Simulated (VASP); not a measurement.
Write the native input for VASP 6.6.1 that does the following.

| Property | Result |
| --- | --- |
| Task | single point |
| Functional | PBE |
| Potentials or basis | VASP PAW PBE potentials, release 64 (P, As) |
| Cutoff | 520 eV |
| k mesh | 12 × 12 × 6 |
| Occupations | gaussian, width 0.1 eV |
| Spin | no spin polarisation |
| Dipole correction | no |
| Further INCAR settings | ALGO = Fast; EDIFF = 1e-06; NBANDS = 20 |

The structure of As3P2 lies in POSCAR:

```
As3P2
1.0
    4.7129064880      0.0000000000      0.0000000000
   -2.3564532440      4.0814967443      0.0000000000
    0.0000000000      0.0000000000      5.7390529220
P As
2 3
Direct
    0.3333333333      0.6666666667      0.1927274999
    0.6666666667      0.3333333333      0.8072725001
    0.0000000000      0.0000000000      0.0000000000
    0.3333333333      0.6666666667      0.7838000222
    0.6666666667      0.3333333333      0.2161999778
```

One way to write it, as run:

INCAR

```
SYSTEM = As3P2
PREC = Accurate
ENCUT = 520
EDIFF = 1E-6
ISMEAR = 0
SIGMA = 0.1
LREAL = .False.
LASPH = .True.
NELM = 80
ALGO = Fast
ISIF = 2
LWAVE = .False.
LCHARG = .True.
GGA = PE
LELF = .True.
LVHAR = .True.
NBANDS = 20
```

KPOINTS

```
regular mesh
0
Gamma
  12 12 6
  0 0 0
```

Potentials or basis: VASP PAW PBE potentials, release 64 (P, As).

Run with:

```console
$ cat potpaw_PBE.64/P/POTCAR potpaw_PBE.64/As/POTCAR > POTCAR
$ mpirun -np 1 vasp_std > vasp.out
```

Results of the run:

The pressure is 0.1 GPa, the largest force is 0.014 eV/Å and the band gap on the k mesh is zero (an odd number of electrons rules out a gap without spin polarisation).

Caveat: this functional lacks dispersion, which binds layers or chains, so the pressure and a relaxed spacing across them are unreliable; an odd number of electrons without spin polarisation forces a metal; a magnetic or distorted state may lie lower.

Run time: 4.7 min on 1 thread of Oxide Virtual Turin-like Processor, with other jobs on the host, peak memory 0.33 GiB.
